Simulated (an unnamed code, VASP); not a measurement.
**SiO2 in VASP and in the unnamed code**

INCAR

```
SYSTEM = SiO2
  ALGO = Normal
  EDIFF = 1E-6
  ENCUT = 1340
  GGA = CA
  GGA_COMPAT = .False.
  ISIF = 2
  ISMEAR = 0
  LASPH = .True.
  LCHARG = .False.
  LREAL = .False.
  LWAVE = .False.
  NBANDS = 25
  NELM = 120
  PREC = Accurate
  SIGMA = 0.05
```

The input KPOINTS:

```
k-points
0
Gamma
  6 6 8
  0 0 0
```

POSCAR

```
SiO2
1.0
    4.1302000000      0.0000000000      0.0000000000
    0.0000000000      4.1302000000      0.0000000000
    0.0000000000      0.0000000000      2.7891000000
Si O
2 4
Direct
    0.5000000000      0.5000000000      0.5000000000
    0.0000000000      0.0000000000      0.0000000000
    0.6944252994      0.6944252994      0.0000000000
    0.1944252994      0.8055747006      0.5000000000
    0.3055747006      0.3055747006      0.0000000000
    0.8055747006      0.1944252994      0.5000000000
```

Input for the unnamed code:

```yaml
crystal:
  lattice:
    - [4.1302, 0.0, 0.0]
    - [0.0, 4.1302, 0.0]
    - [0.0, 0.0, 2.7891]
  atoms:
    - { symbol: Si, position: [0.5, 0.5, 0.5] }
    - { symbol: Si, position: [0.0, 0.0, 0.0] }
    - { symbol: O, position: [0.6944252994, 0.6944252994, 0.0] }
    - { symbol: O, position: [0.1944252994, 0.8055747006, 0.5] }
    - { symbol: O, position: [0.3055747006, 0.3055747006, 0.0] }
    - { symbol: O, position: [0.8055747006, 0.1944252994, 0.5] }
basis:
  ecutwfc: 520.0
kpoints:
  mp_grid: { grid: [6, 6, 8] }
hamiltonian:
  xc: lda
  pseudopotentials: { kind: paw, paw: { folder: soft_1 } }
scf:
  occupations: { method: gaussian, width: 0.05 }
output:
  forces: true
  stress: true
  eigenvalues: true
```

Alike in both runs: task single point; functional LDA; k mesh 6 × 6 × 8; occupations gaussian, width 0.05 eV; no spin polarisation.

|  | VASP | unnamed code |
| --- | --- | --- |
| version | VASP 6.6.1 | unnamed code |
| potentials or method | VASP PAW LDA potentials, release 64 (Si, O_h) | scalar-relativistic, plane waves, PAW |
| plane-wave cutoff (eV) | 1340 | 520 |
| valence electrons in the cell | 32 | 32 |

```tsv
	VASP	unnamed code	unnamed code less VASP
gap on the k mesh at the Fermi level (eV)	5.00	4.98	-0.016
least direct gap on the mesh (eV)	5.00	4.98	-0.016
pressure (GPa)	-12.0	-12.5	-0.50
traceless stress, the component that is largest in VASP (GPa)	-15.87	-16.06	-0.192
rms of the force components (eV/Å)	0.064	0.061	-0.0028
```

The unnamed code warns that its potentials were made for another functional, while VASP's fit it. LDA's correlation is that of Perdew and Zunger in VASP and of Perdew and Wang (1992) in the unnamed code. Atom by atom the forces differ by 0.003 eV/Å (rms over components).

Time and hardware:

|  | VASP | unnamed code |
| --- | --- | --- |
| wall time | not given | 3.9 s |
| run on | 1 core | 2 threads |
| processor | Intel Xeon Platinum 8488C (Sapphire Rapids) | Arm Neoverse N1 |
| launch command | `mpirun -np 1 vasp_std > vasp.out` | `dft run input.yaml --threads 2 --pin off --max-ram 4096MiB --backend cpu --events-out ev --progress --plain --runs-dir out` |

Each time is that of a single run on a host shared with other jobs, which can slow it. A time includes anything else that the run computed. The unnamed code was a development build.
